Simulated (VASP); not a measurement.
**Ta8O21 (a cell with a defect): single point with PBEsol**

System: Ta8O21 (a cell with a defect).

```
Ta O
1.0
     0.00000   11.98467    3.56968
     5.70205    0.00000    3.56968
     5.70205   11.98467    0.00000
Ta O
8 21
Direct
  0.12243 0.38381 0.72626
  0.61445 0.86332 0.24382
  0.38525 0.11862 0.76132
  0.87503 0.60171 0.27520
  0.23427 0.22343 0.40019
  0.74819 0.71698 0.90322
  0.23236 0.26312 0.12415
  0.72812 0.74877 0.63069
  0.30298 0.69655 0.55048
  0.84766 0.14519 0.03062
  0.13601 0.85470 0.97837
  0.68387 0.30797 0.44282
  0.44020 0.53275 0.17751
  0.93665 0.02957 0.70991
  0.03404 0.95689 0.33519
  0.54181 0.43550 0.86252
  0.50074 0.10677 0.22308
  0.91381 0.52814 0.80679
  0.09748 0.45567 0.14962
  0.54036 0.90184 0.71863
  0.23348 0.29014 0.54137
  0.69573 0.73286 0.09200
  0.33030 0.20947 0.91372
  0.78854 0.64437 0.46546
  0.27245 0.29380 0.72958
  0.69517 0.72327 0.31522
  0.14413 0.28152 0.33179
  0.75213 0.78467 0.74638
  0.34123 0.99693 0.29093
```

* Program: VASP 6.6.1
* Task: single point
* Functional: PBEsol
* Potentials or basis: VASP PAW PBE potentials, release 64 (Ta_pv, O)
* Cutoff: 520 eV
* k mesh: 1 × 1 × 1
* Occupations: fermi-dirac, width 0.01 eV
* Spin: no spin polarisation
* Dipole correction: no
* Further INCAR settings: ALGO = Normal; EDIFF = 1e-06; NBANDS = 127

The pressure is 3.1 GPa. The largest force is 0.354 eV/Å.

Forces in eV/Å, atoms in the order of the input:
```
Ta   0.131  0.024 -0.001
Ta   0.125 -0.005  0.026
Ta  -0.116 -0.040 -0.013
Ta  -0.067 -0.050  0.025
Ta   0.111  0.056  0.021
Ta   0.112  0.002  0.030
Ta  -0.120  0.044 -0.012
Ta  -0.122  0.033  0.008
O    0.099 -0.005 -0.024
O    0.043  0.033  0.021
O   -0.026 -0.047 -0.012
O   -0.092 -0.036 -0.015
O    0.059 -0.039 -0.023
O    0.081  0.008 -0.023
O   -0.056  0.007 -0.021
O   -0.054  0.073  0.027
O   -0.007  0.225  0.201
O   -0.139  0.048 -0.012
O    0.079 -0.094  0.037
O    0.114 -0.097 -0.017
O   -0.160 -0.070  0.015
O   -0.141 -0.051 -0.025
O    0.126  0.106  0.014
O    0.091  0.090 -0.025
O    0.012  0.012  0.027
O    0.010  0.040 -0.029
O    0.065 -0.052 -0.019
O    0.025  0.005  0.030
O   -0.183 -0.219 -0.210
```

Stress tensor (GPa, compression positive):
```
 1.86 -0.65 -0.25
-0.65  1.62  0.33
-0.25  0.33  5.84
```

Levels at points of the mesh, in eV from the Fermi level:
```csv
k point,band 104,band 105,band 106,band 107,band 108,band 109,band 110,band 111
"(0.00, 0.00, 0.00)",-0.96,-0.53,-0.40,-0.24,2.85,3.02,3.22,3.81
```

Wall time 110 s on 1 thread of Intel Xeon 8481C (shared host), peak memory 0.87 GiB.

Caveat: the k points lie up to 1.07 Å⁻¹ apart, too coarse for converged energies, forces and pressures; the PAW data sets were made with another functional, which shifts forces and pressure a little; spin-orbit coupling is left out, which moves the levels of the heavy elements.
